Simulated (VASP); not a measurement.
# BP in VASP: notebook

BP is run at these levels: PBE-based screened hybrid with 5 % exact exchange, PBE, PBE+D4; tasks: single point.

Program: VASP 6.6.1. These are calculated values, not measurements. Logs are shortened: lines on timing, memory, paths and dates and some standing lists are left out, and cuts for length are marked.

### 1 The cell of the first run

The cell holds a slab with vacuum, 2 atoms: a = 3.204 Å, b = 3.204 Å, c = 24.600 Å, α = 90.00°, β = 90.00°, γ = 120.00°.

### 2 Single point, PBE-based screened hybrid with 5 % exact exchange

POSCAR reads:

```
BP
1.0
    3.2037568272      0.0000000000      0.0000000000
   -1.6018784136      2.7745347999      0.0000000000
    0.0000000000      0.0000000000     24.6000000000
B P
1 1
Direct
    0.3333333333      0.6666666667      0.3333333333
    0.6666666667      0.3333333333      0.3333333333
```

INCAR.step1 reads:

```
PREC = Accurate
ENCUT = 420
EDIFF = 1E-5
ISMEAR = 0
SIGMA = 0.01
LREAL = False
LASPH = True
NELM = 120
ALGO = Normal
ISIF = 2
LWAVE = True
LCHARG = False
LDIPOL = True
IDIPOL = 3
DIPOL = 0.5 0.5 0.333
NBANDS = 11
GGA = PE
GGA_COMPAT = False
NELMDL = -8
```

INCAR.step2 reads:

```
PREC = Accurate
ENCUT = 420
EDIFF = 1E-6
ISMEAR = 0
SIGMA = 0.01
LREAL = False
LASPH = True
NELM = 120
ALGO = Normal
ISIF = 2
LWAVE = False
LCHARG = False
LDIPOL = True
IDIPOL = 3
DIPOL = 0.5 0.5 0.333
GGA = PE
LHFCALC = True
AEXX = 0.05
HFSCREEN = 0.5
PRECFOCK = Normal
NBANDS = 11
ISTART = 1
GGA_COMPAT = False
```

KPOINTS reads:

```
regular mesh
0
Gamma
  6 6 1
```

Potentials or basis: VASP PAW PBE potentials, release 64 (B, P).

Run with:

```
> cat potpaw_PBE.64/B/POTCAR potpaw_PBE.64/P/POTCAR > POTCAR
> cp INCAR.step1 INCAR
> mpirun -np 1 vasp_std > vasp.out
> cp INCAR.step2 INCAR
> mpirun -np 1 vasp_std > vasp.out
```

OUTCAR:

```text
PREC = Accurate
   ENCUT = 420
   EDIFF = 1E-6
   ISMEAR = 0
   LREAL = False
   LASPH = True
   NELM = 120
   ISIF = 2
   GGA = PE
   LHFCALC = True
   AEXX = 0.05
   HFSCREEN = 0.5
   PRECFOCK = Normal
   ISTART = 1

 ion  position               nearest neighbor table
   1  0.333  0.667  0.333-   2 1.85   2 1.85   2 1.85
   2  0.667  0.333  0.333-   1 1.85   1 1.85   1 1.85

  LATTYP: Found a hexagonal cell.
 ALAT       =     3.2037568272
 C/A-ratio  =     7.6784853929

  Lattice vectors:

 A1 = (   3.2037568272,   0.0000000000,   0.0000000000)
 A2 = (  -1.6018784136,   2.7745347999,   0.0000000000)
 A3 = (   0.0000000000,   0.0000000000,  24.6000000000)

Analysis of symmetry for initial positions (statically):
=====================================================================
 Subroutine PRICEL returns:
 Original cell was already a primitive cell.

 Routine SETGRP: Setting up the symmetry group for a
 hexagonal supercell.

 Subroutine GETGRP returns: Found 12 space group operations
 (whereof  6 operations were pure point group operations)
 out of a pool of 24 trial point group operations.

The static configuration has the point symmetry C_3v.
 The point group associated with its full space group is D_3h.

Analysis of symmetry for dynamics (positions and initial velocities):
=====================================================================
 Subroutine PRICEL returns:
 Original cell was already a primitive cell.

 Routine SETGRP: Setting up the symmetry group for a
 hexagonal supercell.

 Subroutine GETGRP returns: Found 12 space group operations
 (whereof  6 operations were pure point group operations)
 out of a pool of 24 trial point group operations.

The dynamic configuration has the point symmetry C_3v.
 The point group associated with its full space group is D_3h.

 Subroutine INISYM returns: Found 12 space group operations
 (whereof  6 operations are pure point group operations),
 and found     1 'primitive' translations

----------------------------------------------------------------------------------------

                                     Primitive cell

  volume of cell :     218.6678

  direct lattice vectors                    reciprocal lattice vectors
     3.203756827  0.000000000  0.000000000     0.312133553  0.180210391  0.000000000
    -1.601878414  2.774534800  0.000000000     0.000000000  0.360420781  0.000000000
     0.000000000  0.000000000 24.600000000     0.000000000  0.000000000  0.040650407

  length of vectors
     3.203756827  3.203756827 24.600000000     0.360420781  0.360420781  0.040650407

  position of ions in fractional coordinates (direct lattice)
     0.333333333  0.666666667  0.333333333
     0.666666667  0.333333333  0.333333333

  ion indices of the primitive-cell ions
   primitive index   ion index
                 1           1
                 2           2

----------------------------------------------------------------------------------------

 KPOINTS: regular mesh

Automatic generation of k-mesh.
 Grid dimensions read from file:
 generate k-points for:    6    6    1

 Generating k-lattice:

  Cartesian coordinates                     Fractional coordinates (reciprocal lattice)
     0.052022259  0.030035065  0.000000000     0.166666667  0.000000000  0.000000000
     0.000000000  0.060070130  0.000000000     0.000000000  0.166666667  0.000000000
     0.000000000  0.000000000  0.040650407     0.000000000  0.000000000  1.000000000

  Length of vectors
     0.060070130  0.060070130  0.040650407

  Shift w.r.t. Gamma in fractional coordinates (k-lattice)
     0.000000000  0.000000000  0.000000000

 Subroutine IBZKPT returns following result:
 ===========================================

 Found      7 irreducible k-points:

 Following reciprocal coordinates:
            Coordinates               Weight
  0.000000  0.000000  0.000000      1.000000
  0.166667 -0.000000  0.000000      6.000000
  0.333333  0.000000  0.000000      6.000000
  0.500000 -0.000000  0.000000      3.000000
  0.166667  0.166667  0.000000      6.000000
  0.333333  0.166667  0.000000     12.000000
  0.333333  0.333333  0.000000      2.000000
   k-points           NKPTS =      7   k-points in BZ     NKDIM =     36   number of bands    NBANDS=     11
   number of dos      NEDOS =    301   number of ions     NIONS =      2
   total plane-waves  NPLWV =  96768
   dimension x,y,z NGX =    24 NGY =   24 NGZ =  168
   dimension x,y,z NGXF=    48 NGYF=   48 NGZF=  336
   ions per type =               1   1
   NGX,Y,Z   is equivalent  to a cutoff of  12.45, 12.45, 11.35 a.u.
   NGXF,Y,Z  is equivalent  to a cutoff of  24.91, 24.91, 22.71 a.u.
 SYSTEM =  unknown system
   PREC   = accura    normal or accurate (medium, high low for compatibility)
   ISTART =      1    job   : 0-new  1-cont  2-samecut
   ICHARG =      0    charge: 1-file 2-atom 10-const
   ISPIN  =      1    spin polarized calculation?
   LNONCOLLINEAR =      F non collinear calculations
   LSORBIT =      F    spin-orbit coupling
   LASPH  =      T    aspherical Exc in radial PAW
   ENCUT  =  420.0 eV  30.87 Ry    5.56 a.u.   5.35  5.35 41.11*2*pi/ulx,y,z
   NELM   =    120;   NELMIN=  2; NELMDL=  0     # of ELM steps
   EDIFF  = 0.1E-05   stopping-criterion for ELM
   LREAL  =      F    real-space projection
   EDIFFG = 0.1E-04   stopping-criterion for IOM
   NSW    =      0    number of steps for IOM
   IBRION =     -1    ionic relax: 0-MD 1-quasi-New 2-CG
   NFREE  =      0    steps in history (QN), initial steepest desc. (CG)
   ISIF   =      2    stress and relaxation
   ISYM   =      3    0-nonsym 1-usesym 2-fastsym
   POTIM  = 0.5000    time-step for ionic-motion
   TEBEG  =    0.0;   TEEND  =   0.0 temperature during run
   PSTRESS=    0.0 pullay stress
   NELECT =       8.0000    total number of electrons
   NUPDOWN=      -1.0000    fix difference up-down
   EMIN   =  10.00;   EMAX   =-10.00  energy-range for DOS
   EFERMI =   0.00;   METHOD = LEGACY
   ISMEAR =     0;   SIGMA  =   0.01  broadening in eV -4-tet -1-fermi 0-gaus
   EFERMI_NEDOS =   21; number of points for ismear=-14 and -15
   IALGO  =     38    algorithm
   IMIX   =      1    mixing-type and parameters
     AMIX     =   0.40;   BMIX     =  1.00
     AMIX_MAG =   1.60;   BMIX_MAG =  1.00
  volume/ion in A,a.u.               =     109.33       737.82
  Fermi-wavevector in a.u.,A,eV,Ry     =   0.543471  1.027012  4.018630  0.295361
  Thomas-Fermi vector in A             =   1.571962
   LORBIT       =      0    0 simple, 1 ext, 2 COOP (PROOUT), +10 PAW based schemes
   GGA     = PE    functional components
   LHFCALC =     T    Hartree Fock is set to
   PRECFOCK=normal    Normal, Fast or Accurate (Low or Medium for compatibility)
   ENCUT4O =  -1.0   cutoff for four orbital integrals eV
   NKREDX  =     1    reduce k-point grid by
   NKREDY  =     1    reduce k-point grid by
   NKREDZ  =     1    reduce k-point grid by
   AEXX    =    0.0500 exact exchange contribution
   HFSCREEN=    0.5000 screening length (either q_TF or 0.3 A-1)
   HFSCREENC=   0.5000 screening length for correlation (either q_TF or 0.3 A-1)
   ENCUTFOCK=  -1.0 apply spherical cutoff to Coloumb kernel
   IVDW    =     0    specifies the selected vdW correction
   LEPSILON=     F    determine dielectric tensor
   LRPA    =     F    only Hartree local field effects (RPA)
 non-spin polarized calculation
 Gauss-broadening in eV      SIGMA  =   0.01
  energy-cutoff  :      420.00
  volume of cell :      218.67
 maximum number of plane-waves:      4355
 NGX is ok and might be reduce to    24
  NGX = 18; NGY = 18; NGZ =140

 number of electron       8.0000000 magnetization

 dipolmoment           0.000000      0.000000     -0.000018 electrons x Angstroem

 Free energy of the ion-electron system (eV)
  ---------------------------------------------------
  ext. energy  EPLUGINS =         0.00000000
  ---------------------------------------------------
  free energy    TOTEN  =       -12.33742481 eV

  energy without entropy =      -12.33742481  energy(sigma->0) =      -12.33742481

 E-fermi :  -3.7268     XC(G=0):  -1.6742

 val. band max:       -3.8215731439   @ k =   0.3333   0.3333   0.0000
 cond. band min:      -2.8992468494   @ k =   0.3333   0.3333   0.0000
 fundamental gap:      0.9223262945
 Fermi energy:        -3.7267975271

 k-point     1 :       0.0000    0.0000    0.0000
  band No.  band energies     occupation
      1     -17.7829      2.00000
      2      -8.0557      2.00000
      3      -5.5230      2.00000
      4      -5.5230      2.00000
      5      -0.0317      0.00000
      6       0.9461      0.00000
      7       0.9461      0.00000
      8       1.1258      0.00000
      9       1.4111      0.00000
     10       1.9288      0.00000
     11       1.9934      0.00000

 k-point     2 :       0.1667   -0.0000    0.0000
  band No.  band energies     occupation
      1     -17.3530      2.00000
      2      -7.5899      2.00000
      3      -7.3460      2.00000
      4      -6.2095      2.00000
      5       0.2204      0.00000
      6       0.5901      0.00000
      7       1.6546      0.00000
      8       1.9587      0.00000
      9       2.5262      0.00000
     10       2.5462      0.00000
     11       2.7402      0.00000

 k-point     3 :       0.3333    0.0000    0.0000
  band No.  band energies     occupation
      1     -16.1315      2.00000
      2     -10.4020      2.00000
      3      -7.1691      2.00000
      4      -6.2587      2.00000
      5      -0.5631      0.00000
      6      -0.2141      0.00000
      7       2.0627      0.00000
      8       3.2493      0.00000
      9       3.5832      0.00000
     10       4.1373      0.00000
     11       4.3469      0.00000

 k-point     4 :       0.5000   -0.0000    0.0000
  band No.  band energies     occupation
      1     -14.9177      2.00000
      2     -12.3181      2.00000
      3      -7.5430      2.00000
      4      -4.8955      2.00000
      5      -2.3214      0.00000
      6      -0.8931      0.00000
      7       4.0933      0.00000
      8       5.0277      0.00000
      9       5.6086      0.00000
     10       5.9122      0.00000
     11       6.2700      0.00000

 k-point     5 :       0.1667    0.1667    0.0000
  band No.  band energies     occupation
      1     -16.5207      2.00000
      2      -9.2121      2.00000
      3      -7.6912      2.00000
      4      -6.6839      2.00000
      5       0.8359      0.00000
      6       1.1106      0.00000
      7       1.6312      0.00000
      8       2.6957      0.00000
      9       2.7953      0.00000
     10       3.0513      0.00000
     11       3.5880      0.00000

 k-point     6 :       0.3333    0.1667    0.0000
  band No.  band energies     occupation
      1     -15.0882      2.00000
      2     -11.5458      2.00000
      3      -8.7936      2.00000
      4      -5.0757      2.00000
      5      -1.7363      0.00000
      6       1.1810      0.00000
      7       3.5044      0.00000
      8       3.8827      0.00000
      9       5.1153      0.00000
     10       5.1444      0.00000
     11       5.3175      0.00000

 k-point     7 :       0.3333    0.3333    0.0000
  band No.  band energies     occupation
      1     -14.2555      2.00000
      2     -11.9008      2.00000
      3     -10.2133      2.00000
      4      -3.8216      2.00000
      5      -2.8992      0.00000
      6       2.6166      0.00000
      7       3.6045      0.00000
      8       4.7636      0.00000
      9       5.9402      0.00000
     10       6.9242      0.00000
     11       7.0110      0.00000

------------------------ aborting loop because EDIFF is reached ----------------------------------------

 vacuum level on the upper side and lower side of the slab       (xc-potential included)        -0.011        -0.010

  FORCE on cell =-STRESS in cart. coord.  units (eV):
  Direction    XX          YY          ZZ          XY          YZ          ZX
  --------------------------------------------------------------------------------------
  -------------------------------------------------------------------------------------
  Total        0.2442199      0.2442199     -0.0127383      0.0000000      0.0000000      0.0000000
  in kB        1.7893975      1.7893975     -0.0933333      0.0000000      0.0000000      0.0000000
  external PRESSURE =       1.1618206 kB  Pullay stress =       0.0000000 kB

 VOLUME and BASIS-vectors are now :
 -----------------------------------------------------------------------------
  energy-cutoff  :      420.00
  volume of cell :      218.67
      direct lattice vectors                 reciprocal lattice vectors
     3.203756827  0.000000000  0.000000000     0.312133553  0.180210391  0.000000000
    -1.601878414  2.774534800  0.000000000     0.000000000  0.360420781  0.000000000
     0.000000000  0.000000000 24.600000000     0.000000000  0.000000000  0.040650407

 POSITION                                       TOTAL-FORCE (eV/Angst)
 -----------------------------------------------------------------------------------
     -0.00000      1.84969      8.20000        -0.000000     -0.000000     -0.000000
      1.60188      0.92484      8.20000         0.000000      0.000000      0.000000
 -----------------------------------------------------------------------------------
    total drift:                               -0.000000      0.000000     -0.000021

  FREE ENERGIE OF THE ION-ELECTRON SYSTEM (eV)
  ---------------------------------------------------
  free  energy   TOTEN  =       -12.3374248134 eV

  energy  without entropy=      -12.3374248134  energy(sigma->0) =      -12.33742481

 vacuum level on the upper side and lower side of the slab         1.302         1.302
```

It took 3.5 min on 1 thread of Intel Xeon (Emerald Rapids), shared host; peak memory 0.4 GiB.

Results:

```
Free energy            : -12.3374 eV
Band gap on the k mesh : 0.92 eV
```

Caveat: the PAW data sets were made with another functional, which shifts forces and pressure a little.

### 3 Single point, PBE

INCAR reads:

```
PREC = Accurate
ENCUT = 420
EDIFF = 1E-6
ISMEAR = 1
SIGMA = 0.001
LREAL = F
LASPH = T
NELM = 120
ALGO = Normal
ISIF = 2
LWAVE = F
LCHARG = F
LDIPOL = T
IDIPOL = 3
DIPOL = 0.5 0.5 0.333
GGA = PE
NBANDS = 11
GGA_COMPAT = F
NELMDL = -8
```

KPOINTS is that of step 2.

POSCAR is that of step 2.

Potentials or basis: VASP PAW PBE potentials, release 64 (B, P).

Run with:

```
> cat potpaw_PBE.64/B/POTCAR potpaw_PBE.64/P/POTCAR > POTCAR
> mpirun -np 1 vasp_std > vasp.out
```

It took 30 s on 1 thread of Intel Xeon 8481C, shared host; peak memory 0.28 GiB.

The run converged. Its results:

```
Free energy            : -12.1595 eV
Band gap on the k mesh : 0.88 eV
```

Levels at points of the mesh, in eV from the valence-band top:
```
           k point  band 1  band 2  band 3  band 4  band 5  band 6  band 7  band 8  band 9
(0.00, 0.00, 0.00)  -13.72   -4.18   -1.65   -1.65    3.75    4.68    4.68    4.87    5.14
(0.50, 0.00, 0.00)  -10.91   -8.35   -3.65   -1.06    1.46    2.87    7.86    8.80    9.36
```

### 4 Single point, PBE+D4

INCAR reads:

```
ALGO     = Normal         # electronic algorithm
DIPOL    = 0.5 0.5 0.333
EDIFF    = 1E-6           # SCF threshold, eV
ENCUT    = 420            # plane-wave cutoff, eV
GGA      = PE             # functional
GGA_COMPAT= False        
IDIPOL   = 3            
ISIF     = 2              # what is computed and relaxed
ISMEAR   = 0              # smearing method
IVDW     = 13             # dispersion correction
LASPH    = True           # aspherical terms in the spheres
LCHARG   = True           # write CHGCAR
LDIPOL   = True         
LELF     = True           # ELF
LREAL    = False          # projectors in reciprocal space
LVACPOTAV= True         
LVHAR    = True         
LWAVE    = False          # write WAVECAR
NBANDS   = 11             # bands
NELM     = 120            # most SCF steps
NELMDL   = -8           
PREC     = Accurate       # precision mode
SIGMA    = 0.01           # smearing width, eV
```

KPOINTS reads:

```
k-points
0
Gamma
  6 6 1
```

POSCAR is that of step 3.

Run with:

```
> cat potpaw_PBE.64/B/POTCAR potpaw_PBE.64/P/POTCAR > POTCAR
> mpirun -np 1 vasp_std > vasp.out
```

Wall time 17 s (1 thread of Intel Xeon (Emerald Rapids), shared host); peak memory 0.28 GiB.

Results (log left out):

- Free energy: -12.4641 eV
- Band gap on the k mesh: 0.88 eV
- Dispersion energy per atom: -0.152 eV

Levels at points of the mesh, in eV from the valence-band top:
```csv
k point,band 2,band 3,band 4,band 5,band 6,band 7
"(0.00, 0.00, 0.00)",-4.18,-1.65,-1.65,3.75,4.68,4.68
"(0.50, 0.00, 0.00)",-8.35,-3.65,-1.06,1.46,2.87,7.86
```

### 5 Single point, PBE

INCAR reads:

```
  PREC = Accurate
  ENCUT = 420
  EDIFF = 1E-6
  ISMEAR = 0
  SIGMA = 0.05
  LREAL = False
  LASPH = True
  NELM = 120
  ALGO = Normal
  ISIF = 2
  LWAVE = False
  LCHARG = False
  LDIPOL = True
  IDIPOL = 3
  DIPOL = 0.5 0.5 0.333
  GGA = PE
  NBANDS = 11
  GGA_COMPAT = False
  NELMDL = -8
```

KPOINTS reads:

```
regular mesh
0
Gamma
  6 6 1
```

POSCAR is that of step 4.

Run with:

```
> cat potpaw_PBE.64/B/POTCAR potpaw_PBE.64/P/POTCAR > POTCAR
> mpirun -np 1 vasp_std > vasp.out
```

It took 30 s on 1 thread of Intel Xeon 8481C, shared host; peak memory 0.28 GiB.

Results (log left out):

* Free energy: -12.1595 eV
* Band gap on the k mesh: 0.88 eV

Levels at points of the mesh, in eV from the valence-band top:
| k point | band 1 | band 2 | band 3 | band 4 | band 5 | band 6 | band 7 | band 8 |
| --- | --- | --- | --- | --- | --- | --- | --- | --- |
| (0.00, 0.00, 0.00) | -13.72 | -4.18 | -1.65 | -1.65 | 3.75 | 4.68 | 4.68 | 4.87 |
| (0.50, 0.00, 0.00) | -10.91 | -8.35 | -3.65 | -1.06 | 1.46 | 2.87 | 7.86 | 8.80 |

### 6 Overview

```tsv
level	smearing	grid for exact exchange (PRECFOCK)	share of exact exchange	screening parameter	gap on the mesh (eV)
PBE-based screened hybrid with 5 % exact exchange	gaussian 0.01 eV	Normal	0.05	0.5 1/Å	0.92
PBE	methfessel-paxton 0.001 eV	-	-	-	0.88
PBE+D4	gaussian 0.01 eV	-	-	-	0.88
PBE	gaussian 0.05 eV	-	-	-	0.88
```

Alike in all rows: task single point; potentials or basis VASP PAW PBE potentials, release 64 (B, P); no spin polarisation; cell as given; k mesh 6 × 6 × 1; cutoff (eV) 420.

On the cell as given the gap runs from 0.88 eV (PBE) to 0.92 eV (PBE-based screened hybrid with 5 % exact exchange).

Caveats: the PAW data sets were made with another functional, which shifts forces and pressure a little (at least some runs).

Absolute energies hang on the potentials; compare differences alone.
